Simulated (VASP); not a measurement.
# Al12O in VASP: notebook

The runs below take Al12O through single point, relaxation of the atoms, with PBE.

Program: VASP 6.6.1. These are calculated values, not measurements. Logs are shortened: lines on timing, memory, paths and dates and some standing lists are left out, and cuts for length are marked.

### Step 1. The cell of the first run

The cell holds a slab with vacuum, 13 atoms: a = 5.714 Å, b = 5.714 Å, c = 20.101 Å, α = 90.00°, β = 90.00°, γ = 120.00°.

### Step 2. Single point, PBE

INCAR reads:

```
SYSTEM = Al12O
PREC     = Accurate       ! precision mode
ENCUT    = 520            ! plane-wave cutoff, eV
EDIFF    = 1E-7           ! SCF threshold, eV
ISMEAR   = 0              ! smearing method
SIGMA    = 0.1            ! smearing width, eV
LREAL    = .FALSE.        ! projectors in reciprocal space
LASPH    = .TRUE.         ! aspherical terms in the spheres
NELM     = 60             ! most SCF steps
ALGO     = Normal         ! electronic algorithm
ISIF     = 2              ! what is computed and relaxed
LWAVE    = .FALSE.        ! write WAVECAR
LCHARG   = .FALSE.        ! write CHGCAR
LDIPOL   = .TRUE.       
IDIPOL   = 3            
DIPOL    = 0.5 0.5 0.326
GGA      = PE             ! functional
NBANDS   = 33             ! bands
```

KPOINTS reads:

```
regular mesh
0
G
  6 6 1
  0 0 0
```

POSCAR reads:

```
Al12O
1.0
    5.7135165837      0.0000000000      0.0000000000
   -2.8567582918      4.9480505064      0.0000000000
    0.0000000000      0.0000000000     20.1013782092
Al O
12 1
Direct
    0.3333333333      0.1666666666      0.1989913308
    0.3333333333      0.6666666666      0.1989913308
    0.8333333333      0.1666666667      0.1989913308
    0.8333333333      0.6666666666      0.1989913308
    0.1666666667      0.3333333334      0.3134471539
    0.1666666667      0.8333333333      0.3134471539
    0.6666666667      0.3333333333      0.3134471539
    0.6666666667      0.8333333333      0.3134471539
    0.0000000000      0.0000000000      0.4278999241
    0.0000000000      0.5000000000      0.4278999241
    0.5000000000      0.0000000000      0.4278999241
    0.5000000000      0.5000000000      0.4278999241
    0.0000000000      0.2500000000      0.4806317484
```

Potentials or basis: VASP PAW PBE potentials, release 64 (Al, O).

Launch:

```bash
> cat potpaw_PBE.64/Al/POTCAR potpaw_PBE.64/O/POTCAR > POTCAR
> mpirun -np 1 vasp_std > vasp.out
```

OUTCAR:

```text
SYSTEM = Al12O
   PREC = Accurate
   ENCUT = 520
   EDIFF = 1E-7
   ISMEAR = 0
   LREAL = .FALSE.
   LASPH = .TRUE.
   NELM = 60
   ISIF = 2
   GGA = PE

 ion  position               nearest neighbor table
   1  0.333  0.167  0.199-   6 2.83   5 2.83   7 2.83   3 2.86   2 2.86   2 2.86   4 2.86   4 2.86
                             3 2.86
   2  0.333  0.667  0.199-   5 2.83   6 2.83   8 2.83   3 2.86   1 2.86   1 2.86   4 2.86   4 2.86
                             3 2.86
   3  0.833  0.167  0.199-   7 2.83   8 2.83   5 2.83   4 2.86   1 2.86   2 2.86   1 2.86   2 2.86
                             4 2.86
   4  0.833  0.667  0.199-   8 2.83   7 2.83   6 2.83   3 2.86   2 2.86   2 2.86   1 2.86   1 2.86
                             3 2.86
   5  0.167  0.333  0.313-  10 2.83  12 2.83   9 2.83   2 2.83   1 2.83   3 2.83   6 2.86   7 2.86
                             8 2.86   7 2.86   8 2.86   6 2.86
   6  0.167  0.833  0.313-  10 2.83  11 2.83   9 2.83   2 2.83   1 2.83   4 2.83   5 2.86   8 2.86
                             8 2.86   7 2.86   7 2.86   5 2.86
   7  0.667  0.333  0.313-  11 2.83  10 2.83  12 2.83   3 2.83   4 2.83   1 2.83   5 2.86   8 2.86
                             8 2.86   6 2.86   6 2.86   5 2.86
   8  0.667  0.833  0.313-  12 2.83   9 2.83  11 2.83   4 2.83   3 2.83   2 2.83   5 2.86   7 2.86
                             7 2.86   6 2.86   6 2.86   5 2.86
   9  0.000  0.000  0.428-  13 1.78   8 2.83   6 2.83   5 2.83  10 2.86  10 2.86  11 2.86  11 2.86
                            12 2.86  12 2.86
  10  0.000  0.500  0.428-  13 1.78   5 2.83   6 2.83   7 2.83   9 2.86   9 2.86  12 2.86  12 2.86
                            11 2.86  11 2.86
  11  0.500  0.000  0.428-   7 2.83   6 2.83   8 2.83  12 2.86  12 2.86   9 2.86   9 2.86  10 2.86
                            10 2.86
  12  0.500  0.500  0.428-   8 2.83   5 2.83   7 2.83  11 2.86  11 2.86  10 2.86  10 2.86   9 2.86
                             9 2.86
  13  0.000  0.250  0.481-   9 1.78  10 1.78

  LATTYP: Found a hexagonal cell.
 ALAT       =     5.7135165837
 C/A-ratio  =     3.5182147308

  Lattice vectors:

 A1 = (   5.7135165837,   0.0000000000,   0.0000000000)
 A2 = (  -2.8567582918,   4.9480505064,   0.0000000000)
 A3 = (   0.0000000000,   0.0000000000,  20.1013782092)

Analysis of symmetry for initial positions (statically):
=====================================================================
 Subroutine PRICEL returns:
 Original cell was already a primitive cell.

 Routine SETGRP: Setting up the symmetry group for a
 hexagonal supercell.

 Subroutine GETGRP returns: Found  2 space group operations
 (whereof  1 operations were pure point group operations)
 out of a pool of 24 trial point group operations.

The static configuration has the point symmetry C_1 .
 The point group associated with its full space group is C_1h.

[... 148 lines left out ...]
   GGA     = PE    functional components
   LHFCALC =     F    Hartree Fock is set to
   AEXX    =    0.0000 exact exchange contribution
   IVDW    =     0    specifies the selected vdW correction
   LEPSILON=     F    determine dielectric tensor
   LRPA    =     F    only Hartree local field effects (RPA)
 non-spin polarized calculation
 Gauss-broadening in eV      SIGMA  =   0.10
  energy-cutoff  :      520.00
  volume of cell :      568.28
 maximum number of plane-waves:     15351
   NGX = 21   NGY = 21   NGZ = 75

 dipolmoment           0.000000      0.000000     -0.177773 electrons x Angstroem

 number of electron      42.0000006 magnetization

 dipolmoment           0.000000      0.000000      0.091259 electrons x Angstroem

 Free energy of the ion-electron system (eV)
  ---------------------------------------------------
  ext. energy  EPLUGINS =         0.00000000
  ---------------------------------------------------
  free energy    TOTEN  =       -50.54329121 eV

  energy without entropy =      -50.51359473  energy(sigma->0) =      -50.52844297

 E-fermi :   0.1960     XC(G=0):  -4.5015

 val. band max:        0.1450572741   @ k =   0.1667   0.0000   0.0000
 cond. band min:       0.2064365759   @ k =   0.3333   0.0000   0.0000
 fundamental gap:      0.0613793018
 Fermi energy:         0.1960026807

 k-point     1 :       0.0000    0.0000    0.0000
  band No.  band energies     occupation
      1     -19.0312      2.00000
      2     -10.3779      2.00000
      3      -8.5434      2.00000
      4      -6.0528      2.00000
      5      -5.7568      2.00000
      6      -5.3520      2.00000
[... 457 lines left out ...]
     32       3.5086      0.00000
     33       3.6461      0.00000

------------------------ aborting loop because EDIFF is reached ----------------------------------------

 vacuum level on the upper side and lower side of the slab       (xc-potential included)         0.243        -0.327

  FORCE on cell =-STRESS in cart. coord.  units (eV):
  Direction    XX          YY          ZZ          XY          YZ          ZX
  --------------------------------------------------------------------------------------
  -------------------------------------------------------------------------------------
  Total       -2.2796684     -3.0571953      1.1535817      0.6733580     -0.6485503     -1.1233220
  in kB       -6.4271556     -8.6192665      3.2523366      1.8984237     -1.8284824     -3.1670244
  external PRESSURE =      -3.9313618 kB  Pullay stress =       0.0000000 kB

 VOLUME and BASIS-vectors are now :
 -----------------------------------------------------------------------------
  energy-cutoff  :      520.00
  volume of cell :      568.28
      direct lattice vectors                 reciprocal lattice vectors
     5.713516584  0.000000000  0.000000000     0.175023558  0.101049898  0.000000000
    -2.856758292  4.948050506  0.000000000     0.000000000  0.202099796  0.000000000
     0.000000000  0.000000000 20.101378209     0.000000000  0.000000000  0.049747833

 POSITION                                       TOTAL-FORCE (eV/Angst)
 -----------------------------------------------------------------------------------
      1.42838      0.82468      4.00000        -0.025935      0.038910     -0.098612
      0.00000      3.29870      4.00000         0.020729     -0.041915     -0.098612
      4.28514      0.82468      4.00000        -0.030816     -0.017792     -0.034368
      2.85676      3.29870      4.00000         0.045685      0.026376     -0.149708
      0.00000      1.64935      6.30072         0.134715      0.077778      0.011398
     -1.42838      4.12338      6.30072         0.040417      0.023335      0.015896
      2.85676      1.64935      6.30072         0.089012      0.002822      0.118339
      1.42838      4.12338      6.30072         0.046950      0.075676      0.118339
      0.00000      0.00000      8.60138         0.374442     -0.535582      0.149223
     -1.42838      2.47403      8.60138        -0.276606      0.592067      0.149223
      2.85676      0.00000      8.60138        -0.429087     -0.247734     -0.097223
      1.42838      2.47403      8.60138         0.353439      0.204058     -0.120584
     -0.71419      1.23701      9.66136        -0.342945     -0.197999      0.036690
 -----------------------------------------------------------------------------------
    total drift:                                0.000192      0.000111      0.000197

  FREE ENERGIE OF THE ION-ELECTRON SYSTEM (eV)
  ---------------------------------------------------
  free  energy   TOTEN  =       -50.5432912148 eV

  energy  without entropy=      -50.5135947330  energy(sigma->0) =      -50.52844297

 vacuum level on the upper side and lower side of the slab         4.668         4.077
```

OSZICAR:

```text
N       E                     dE             d eps       ncg     rms          rms(c)
DAV:   1     0.182679327200E+03    0.18268E+03   -0.13336E+04   858   0.922E+02
DAV:   2    -0.256724355561E+02   -0.20835E+03   -0.19994E+03  1202   0.168E+02
DAV:   3    -0.535890228352E+02   -0.27917E+02   -0.27225E+02  1234   0.580E+01
DAV:   4    -0.546186150948E+02   -0.10296E+01   -0.10278E+01  1116   0.133E+01
[... 19 lines left out ...]
DAV:  24    -0.505432879701E+02   -0.72293E-05   -0.52753E-07   897   0.249E-03    0.912E-04
DAV:  25    -0.505432904502E+02   -0.24801E-05   -0.25737E-07  1035   0.223E-03    0.356E-04
DAV:  26    -0.505432910724E+02   -0.62220E-06   -0.54371E-08   799   0.894E-04    0.464E-04
DAV:  27    -0.505432911887E+02   -0.11633E-06   -0.15833E-08   753   0.700E-04    0.201E-04
DAV:  28    -0.505432912148E+02   -0.26064E-07   -0.21742E-08   728   0.705E-04
   1 F= -.50543291E+02 E0= -.50528443E+02  d E =-.296965E-01
```

stdout:

```text
POSCAR found type information on POSCAR AlO
 POSCAR found :  2 types and      13 ions
 scaLAPACK will be used
 LDA part: xc-table for (Slater+PW92), standard interpolation
 POSCAR, INCAR and KPOINTS ok, starting setup
 FFT: planning ... GRIDC
 FFT: planning ... GRID_SOFT
 FFT: planning ... GRID
 WAVECAR not read
 entering main loop
```

It took 13 min on 1 thread of Intel Xeon 6975P-C (Granite Rapids), shared host; peak memory 0.64 GiB.

What came out:

* Free energy: -50.5433 eV
* Largest force: 0.670 eV/Å
* Band gap on the k mesh: zero (bands 21 and 22 overlap by 0.56 eV)

Forces in eV/Å, atoms in the order of the input:
```
Al  -0.026  0.039 -0.099
Al   0.021 -0.042 -0.099
Al  -0.031 -0.018 -0.034
Al   0.046  0.026 -0.150
Al   0.135  0.078  0.011
Al   0.040  0.023  0.016
Al   0.089  0.003  0.118
Al   0.047  0.076  0.118
Al   0.374 -0.536  0.149
Al  -0.277  0.592  0.149
Al  -0.429 -0.248 -0.097
Al   0.353  0.204 -0.121
O   -0.343 -0.198  0.037
```

### Step 3. Single point, PBE

INCAR reads:

```
SYSTEM = Al12O
ALGO = Normal
DIPOL = 0.5 0.5 0.328
EDIFF = 1E-6
ENCUT = 520
GGA = PE
IDIPOL = 3
ISIF = 2
ISMEAR = 0
LASPH = .TRUE.
LCHARG = .FALSE.
LDIPOL = .TRUE.
LREAL = .FALSE.
LWAVE = .FALSE.
NBANDS = 33
NELM = 80
PREC = Accurate
SIGMA = 0.1
```

KPOINTS reads:

```
k-points
0
G
  6 6 1
  0 0 0
```

POSCAR reads:

```
Al12O
1.0
    5.7135165837      0.0000000000      0.0000000000
   -2.8567582918      4.9480505064      0.0000000000
    0.0000000000      0.0000000000     20.1013782092
Al O
12 1
Direct
    0.3333333333      0.1666666667      0.1989913308
    0.3333333333      0.6666666667      0.1989913308
    0.8333333334      0.1666666667      0.1989913308
    0.8333333333      0.6666666667      0.1989913308
    0.1666666667      0.3333333333      0.3134471539
    0.1666666667      0.8333333333      0.3134471539
    0.6666666667      0.3333333333      0.3134471539
    0.6666666666      0.8333333333      0.3134471539
    0.0000000000      0.0000000000      0.4278999241
    0.0000000000      0.5000000000      0.4278999241
    0.5000000000      0.0000000000      0.4278999241
    0.5000000000      0.5000000000      0.4278999241
    0.0833333334      0.1666666667      0.5001901310
```

Potentials or basis: VASP PAW PBE potentials, release 64 (Al, O).

Launch:

```bash
> cat potpaw_PBE.64/Al/POTCAR potpaw_PBE.64/O/POTCAR > POTCAR
> mpirun -np 1 vasp_std > vasp.out
```

OUTCAR:

```text
SYSTEM = Al12O
   EDIFF = 1E-6
   ENCUT = 520
   GGA = PE
   ISIF = 2
   ISMEAR = 0
   LASPH = .TRUE.
   LREAL = .FALSE.
   NELM = 80
   PREC = Accurate

 ion  position               nearest neighbor table
   1  0.333  0.167  0.199-   5 2.83   6 2.83   7 2.83   3 2.86   2 2.86   2 2.86   4 2.86   4 2.86
                             3 2.86
   2  0.333  0.667  0.199-   6 2.83   8 2.83   5 2.83   3 2.86   1 2.86   1 2.86   4 2.86   4 2.86
                             3 2.86
   3  0.833  0.167  0.199-   7 2.83   5 2.83   8 2.83   1 2.86   4 2.86   2 2.86   4 2.86   2 2.86
                             1 2.86
   4  0.833  0.667  0.199-   8 2.83   7 2.83   6 2.83   3 2.86   2 2.86   2 2.86   1 2.86   1 2.86
                             3 2.86
   5  0.167  0.333  0.313-   9 2.83  12 2.83  10 2.83   1 2.83   3 2.83   2 2.83   8 2.86   6 2.86
                             6 2.86   7 2.86   7 2.86   8 2.86
   6  0.167  0.833  0.313-  10 2.83  11 2.83   9 2.83   2 2.83   1 2.83   4 2.83   8 2.86   5 2.86
                             5 2.86   7 2.86   7 2.86   8 2.86
   7  0.667  0.333  0.313-  11 2.83  10 2.83  12 2.83   3 2.83   4 2.83   1 2.83   8 2.86   5 2.86
                             5 2.86   6 2.86   6 2.86   8 2.86
   8  0.667  0.833  0.313-  11 2.83  12 2.83   9 2.83   4 2.83   2 2.83   3 2.83   6 2.86   7 2.86
                             5 2.86   7 2.86   5 2.86   6 2.86
   9  0.000  0.000  0.428-  13 1.67   5 2.83   6 2.83   8 2.83  10 2.86  10 2.86  11 2.86  11 2.86
                            12 2.86  12 2.86
  10  0.000  0.500  0.428-  13 2.62   6 2.83   7 2.83   5 2.83   9 2.86   9 2.86  12 2.86  12 2.86
                            11 2.86  11 2.86
  11  0.500  0.000  0.428-   8 2.83   7 2.83   6 2.83  12 2.86  12 2.86   9 2.86   9 2.86  10 2.86
                            10 2.86
  12  0.500  0.500  0.428-  13 2.62   8 2.83   5 2.83   7 2.83  11 2.86  11 2.86  10 2.86  10 2.86
                             9 2.86   9 2.86
  13  0.083  0.167  0.500-   9 1.67  12 2.62  10 2.62

  LATTYP: Found a hexagonal cell.
 ALAT       =     5.7135165837
 C/A-ratio  =     3.5182147308

  Lattice vectors:

 A1 = (   5.7135165837,   0.0000000000,   0.0000000000)
 A2 = (  -2.8567582918,   4.9480505064,   0.0000000000)
 A3 = (   0.0000000000,   0.0000000000,  20.1013782092)

[... 183 lines left out ...]
  ---------------------------------------------------
  free energy    TOTEN  =       -49.15254909 eV

  energy without entropy =      -49.13251724  energy(sigma->0) =      -49.14253316

 E-fermi :  -0.1896     XC(G=0):  -4.5318

 val. band max:       -0.1917928097   @ k =   0.0000   0.5000   0.0000
 cond. band min:      -0.1740214913   @ k =   0.5000   0.0000   0.0000
 fundamental gap:      0.0177713183
 Fermi energy:        -0.1895596685

 k-point     1 :       0.0000    0.0000    0.0000
  band No.  band energies     occupation
      1     -17.5978      2.00000
      2     -10.7676      2.00000
      3      -8.9593      2.00000
      4      -6.1631      2.00000
      5      -5.0266      2.00000
      6      -5.0179      2.00000
[... 457 lines left out ...]
     32       3.1872      0.00000
     33       3.2940      0.00000

------------------------ aborting loop because EDIFF is reached ----------------------------------------

 vacuum level on the upper side and lower side of the slab       (xc-potential included)         0.794        -0.833

  FORCE on cell =-STRESS in cart. coord.  units (eV):
  Direction    XX          YY          ZZ          XY          YZ          ZX
  --------------------------------------------------------------------------------------
  -------------------------------------------------------------------------------------
  Total       -3.5108035     -3.4620595      1.4037593     -0.0000000      2.3808186      0.0000000
  in kB       -9.8981414     -9.7607155      3.9576719     -0.0000000      6.7123321      0.0000000
  external PRESSURE =      -5.2337283 kB  Pullay stress =       0.0000000 kB

 VOLUME and BASIS-vectors are now :
 -----------------------------------------------------------------------------
  energy-cutoff  :      520.00
  volume of cell :      568.28
      direct lattice vectors                 reciprocal lattice vectors
     5.713516584  0.000000000  0.000000000     0.175023558  0.101049898  0.000000000
    -2.856758292  4.948050506  0.000000000     0.000000000  0.202099796  0.000000000
     0.000000000  0.000000000 20.101378209     0.000000000  0.000000000  0.049747833

 POSITION                                       TOTAL-FORCE (eV/Angst)
 -----------------------------------------------------------------------------------
      1.42838      0.82468      4.00000         0.060632     -0.002647     -0.074069
     -0.00000      3.29870      4.00000        -0.000000     -0.026448     -0.110275
      4.28514      0.82468      4.00000        -0.060632     -0.002647     -0.074069
      2.85676      3.29870      4.00000         0.000000      0.020774     -0.168746
      0.00000      1.64935      6.30072         0.000000      0.073413      0.178479
     -1.42838      4.12338      6.30072         0.001600      0.054643      0.063194
      2.85676      1.64935      6.30072         0.000000      0.019838     -0.022108
      1.42838      4.12338      6.30072        -0.001600      0.054643      0.063194
      0.00000      0.00000      8.60138        -0.000000     -1.270197     -0.800189
     -1.42838      2.47403      8.60138         0.206227     -0.273856      0.509083
      2.85676      0.00000      8.60138        -0.000000     -0.298375     -0.149129
      1.42838      2.47403      8.60138        -0.206227     -0.273856      0.509083
      0.00000      0.82468     10.05451         0.000000      1.924716      0.075551
 -----------------------------------------------------------------------------------
    total drift:                               -0.000001      0.000024      0.000044

  FREE ENERGIE OF THE ION-ELECTRON SYSTEM (eV)
  ---------------------------------------------------
  free  energy   TOTEN  =       -49.1525490869 eV

  energy  without entropy=      -49.1325172417  energy(sigma->0) =      -49.14253316

 vacuum level on the upper side and lower side of the slab         5.423         3.745
```

It took 13 min on 1 thread of Intel Xeon 6975P-C (Granite Rapids), shared host; peak memory 0.64 GiB.

What came out:

| Quantity | Value |
| --- | --- |
| Free energy | -49.1525 eV |
| Largest force | 1.926 eV/Å |
| Band gap on the k mesh | zero (bands 21 and 22 overlap by 0.64 eV) |

Forces on the atoms (eV/Å):
```
Al   0.061 -0.003 -0.074
Al   0.000 -0.026 -0.110
Al  -0.061 -0.003 -0.074
Al   0.000  0.021 -0.169
Al   0.000  0.073  0.178
Al   0.002  0.055  0.063
Al   0.000  0.020 -0.022
Al  -0.002  0.055  0.063
Al   0.000 -1.270 -0.800
Al   0.206 -0.274  0.509
Al   0.000 -0.298 -0.149
Al  -0.206 -0.274  0.509
O    0.000  1.925  0.076
```

Levels at points of the mesh, in eV from the Fermi level:
```csv
k point,band 18,band 19,band 20,band 21,band 22,band 23,band 24,band 25
"(0.00, 0.00, 0.00)",-2.23,-1.85,-1.76,-0.36,-0.22,-0.16,0.39,0.53
"(0.50, 0.00, 0.00)",-0.69,-0.51,-0.29,-0.21,0.02,0.95,1.19,1.55
"(0.00, 0.50, 0.00)",-0.62,-0.47,-0.44,-0.15,0.00,1.06,1.09,1.51
```

[end of part 1 of 2]

The gap in the log of VASP goes by the Fermi energy; the results here count the filled bands.